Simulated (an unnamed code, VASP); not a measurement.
## YMgAlC6N6: VASP beside the unnamed code

Contents of INCAR:

```
SYSTEM = YMgAlC6N6
  PREC = Accurate
  ENCUT = 600
  EDIFF = 1E-6
  ISMEAR = 0
  SIGMA = 0.1
  LREAL = Auto
  LASPH = .True.
  NELM = 80
  ALGO = Normal
  ISIF = 3
  LWAVE = .False.
  LCHARG = .False.
  GGA = PE
  IBRION = 2
  NSW = 90
  EDIFFG = -0.04
```

Contents of KPOINTS:

```
Automatic mesh
0
Gamma
  4 4 4
  0 0 0
```

File POSCAR:

```
YMgAlC6N6
1.0
    0.0000000000      5.2550000000      5.2550000000
    5.2550000000      0.0000000000      5.2550000000
    5.2550000000      5.2550000000      0.0000000000
Y Mg Al C N
1 1 1 6 6
Direct
    0.5000000000      0.5000000000      0.5000000000
    0.7500000000      0.7500000000      0.7500000000
    0.0000000000      0.0000000000      0.0000000000
    0.8215984800      0.1784015200      0.1784015200
    0.1784015200      0.1784015200      0.8215984800
    0.8215984800      0.1784015200      0.8215984800
    0.1784015200      0.8215984800      0.8215984800
    0.8215984800      0.8215984800      0.1784015200
    0.1784015200      0.8215984800      0.1784015200
    0.7102759300      0.2897240700      0.2897240700
    0.2897240700      0.2897240700      0.7102759300
    0.7102759300      0.2897240700      0.7102759300
    0.2897240700      0.7102759300      0.7102759300
    0.7102759300      0.7102759300      0.2897240700
    0.2897240700      0.7102759300      0.2897240700
```

Input for the unnamed code:

```yaml
crystal:
  lattice:
    - [0.0, 5.255, 5.255]
    - [5.255, 0.0, 5.255]
    - [5.255, 5.255, 0.0]
  atoms:
    - { symbol: "Y", position: [0.5, 0.5, 0.5] }
    - { symbol: Mg, position: [0.75, 0.75, 0.75] }
    - { symbol: Al, position: [0.0, 0.0, 0.0] }
    - { symbol: C, position: [0.82159848, 0.17840152, 0.17840152] }
    - { symbol: C, position: [0.17840152, 0.17840152, 0.82159848] }
    - { symbol: C, position: [0.82159848, 0.17840152, 0.82159848] }
    - { symbol: C, position: [0.17840152, 0.82159848, 0.82159848] }
    - { symbol: C, position: [0.82159848, 0.82159848, 0.17840152] }
    - { symbol: C, position: [0.17840152, 0.82159848, 0.17840152] }
    - { symbol: "N", position: [0.71027593, 0.28972407, 0.28972407] }
    - { symbol: "N", position: [0.28972407, 0.28972407, 0.71027593] }
    - { symbol: "N", position: [0.71027593, 0.28972407, 0.71027593] }
    - { symbol: "N", position: [0.28972407, 0.71027593, 0.71027593] }
    - { symbol: "N", position: [0.71027593, 0.71027593, 0.28972407] }
    - { symbol: "N", position: [0.28972407, 0.71027593, 0.28972407] }
basis:
  ecutwfc: 420
kpoints:
  mp_grid: { grid: [4, 4, 4] }
hamiltonian:
  xc: pbe
scf:
  occupations: { method: gaussian, width: 0.1 }
  lower_state_search: "off"
output:
  forces: true
  stress: true
  eigenvalues: true
relax:
  adjacent_minimum: "off"
  f_tol: 0.04
  max_steps: 70
  cell: { stress_tol: 0.4 }
```

Alike in both runs: task relaxation of cell and atoms; functional PBE; k mesh 4 × 4 × 4; occupations gaussian, width 0.1 eV; no spin polarisation.

```csv
,VASP,unnamed code
version,VASP 6.6.1,unnamed code
potentials or method,"VASP PAW PBE potentials, release 64 (Y_sv, Mg, Al, C, N)","scalar-relativistic, plane waves, PAW"
plane-wave cutoff (eV),600,420
valence electrons in the cell,70,78
```

```tsv
	VASP	unnamed code	unnamed code less VASP
gap on the k mesh at the Fermi level, each at its own relaxed structure (eV)	0.42	0.43	+0.015
relaxed volume (Å³/atom)	23.92	23.84	-0.076
relaxed length of the cell vector where the two differ most in proportion (Å)	7.976	7.967	-0.0085
```

VASP's potentials hold 70 valence electrons a cell and the unnamed code's 78, so a difference there can come from the potentials and not from the codes.

Noted on VASP's run: the standard files for N, O and F lose accuracy on very short bonds; the volume moved by over 15 %.

How long it took:

|  | VASP | unnamed code |
| --- | --- | --- |
| wall time | not given | 118 s |
| run on | 1 core | 1 thread |
| processor | virtual AMD Turin | Arm Neoverse V1 |
| launch command | `mpirun -np 1 vasp_std > vasp.out` | `dft run input.yaml --threads 1 --pin off --max-ram 2560MiB --backend cpu --events-out ev --progress --plain --runs-dir out` |

Each time is that of a single run on a shared host, so it is rough. The unnamed code's time covers its whole relaxation, of 8 steps. The unnamed code was a development build.
